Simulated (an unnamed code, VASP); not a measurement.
## Two plane-wave programs on WC

```
CELL_PARAMETERS angstrom
2.90650 0.00000 0.00000
-1.45325 2.51710 0.00000
0.00000 0.00000 2.83660
ATOMIC_POSITIONS crystal
W 0.00000 0.00000 0.00000
C 0.66667 0.33333 0.50000
```

Alike in both runs: task single point; functional PBE; k mesh 13 × 13 × 12; occupations methfessel-paxton of order 1, width 0.3 eV; no spin polarisation.

|  | VASP | unnamed code |
| --- | --- | --- |
| version | VASP 6.6.1 | unnamed code |
| potentials or method | VASP PAW PBE potentials, release 64 (W_sv, C_h), cutoff 1300 eV | plane waves, PAW |
| valence electrons in the cell | 18 | 18 |

```tsv
	VASP	unnamed code	unnamed code less VASP
pressure (GPa)	6.7	5.5	-1.14
traceless stress, the component that is largest in VASP (GPa)	-0.03	-0.30	-0.274
```

The functional is the same, so the differences come from potentials, cutoffs and numerics.

Neither program's run includes spin-orbit coupling.

Run times:

- unnamed code: 3.3 s of wall time on 1 thread of an Arm Neoverse V2.

Each time is that of a single run on a host shared with other jobs, which can slow it. A run may also have computed things that aren't shown. The unnamed code was a development build. These times show the scale of the cost.
